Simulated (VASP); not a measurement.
ThTe2: relaxation of shape and atoms at fixed volume with PBEsol

Crystal: ThTe2.

```
Th Te
1.0
     7.28183    0.00000    0.00000
     0.00000    7.28183    0.00000
     0.00000    0.00000    4.62089
Th Te
2 4
Direct
  0.00000 0.00000 0.00000
  0.50000 0.50000 0.50000
  0.30156 0.30156 0.00000
  0.80156 0.19844 0.50000
  0.19844 0.80156 0.50000
  0.69844 0.69844 0.00000
```

```json
{"Program": "VASP 6.6.1", "Task": "relaxation of shape and atoms at fixed volume", "Functional": "PBEsol", "Potentials or basis": "VASP PAW PBE potentials, release 64 (Th, Te)", "Cutoff": "600 eV", "k mesh": "4 × 4 × 6", "Occupations": "gaussian, width 0.05 eV", "Spin": "no spin polarisation", "Dipole correction": "no", "Further INCAR settings": "ALGO = Normal; EDIFF = 1e-07; IBRION = 2; EDIFFG = -0.01; NSW = 60; ISIF = 4"}
```

```
Energy gained by relaxing    : 0.1 meV/atom
Ionic steps                  : 6
Pressure after relaxing      : -0.1 GPa
Largest force after relaxing : 0.005 eV/Å
Band gap on the k mesh       : 0.48 eV
```

Forces in eV/Å, atoms in the order of the input:
```
Th   0.000  0.000  0.000
Th   0.000  0.000  0.000
Te  -0.003 -0.003  0.000
Te  -0.003  0.003  0.000
Te   0.003 -0.003  0.000
Te   0.003  0.003  0.000
```

The path:
```csv
step,energy change (eV),largest force (eV/Å),pressure (GPa),volume (Å³)
1,0.0000,0.0028,-0.13,245.02
2,-0.0002,0.0109,-0.12,245.02
3,-0.0003,0.0184,-0.11,245.02
4,-0.0003,0.0204,-0.11,245.02
5,-0.0003,0.0141,-0.11,245.02
6,-0.0004,0.0049,-0.12,245.02
```

Final structure:
```
CELL_PARAMETERS angstrom
7.29416 0.00000 0.00000
0.00000 7.29416 0.00000
0.00000 0.00000 4.60528
ATOMIC_POSITIONS crystal
Th 0.00000 0.00000 0.00000
Th 0.50000 0.50000 0.50000
Te 0.30123 0.30123 0.00000
Te 0.80123 0.19877 0.50000
Te 0.19877 0.80123 0.50000
Te 0.69877 0.69877 0.00000
```

Levels at points of the mesh, in eV from the valence-band top:
| k point | band 21 | band 22 | band 23 | band 24 | band 25 | band 26 | band 27 | band 28 |
| --- | --- | --- | --- | --- | --- | --- | --- | --- |
| (0.00, 0.00, 0.00) | -1.00 | -0.95 | -0.95 | 0.00 | 0.48 | 0.86 | 1.45 | 1.55 |
| (0.50, 0.00, 0.00) | -1.40 | -1.40 | -0.85 | -0.85 | 1.04 | 1.04 | 1.72 | 1.73 |
| (0.50, 0.50, 0.00) | -1.25 | -1.25 | -1.23 | -1.23 | 0.70 | 0.70 | 1.58 | 1.58 |
| (0.00, 0.00, 0.50) | -1.90 | -1.90 | -1.07 | -1.07 | 1.48 | 1.48 | 1.52 | 1.52 |
| (0.50, 0.00, 0.50) | -1.75 | -1.75 | -1.19 | -1.19 | 0.82 | 0.82 | 1.57 | 1.57 |
| (0.50, 0.50, 0.50) | -1.27 | -1.27 | -0.70 | -0.70 | 1.25 | 1.25 | 1.48 | 1.48 |

Run time: 6.8 min on 1 thread of Intel(R) Xeon(R) 6975P-C (Granite Rapids) (shared host), peak memory 0.51 GiB.

Caveat: the PAW data sets were made with another functional, which shifts forces and pressure a little; spin-orbit coupling is left out, which moves the levels of the heavy elements. A k mesh can miss the band edges.
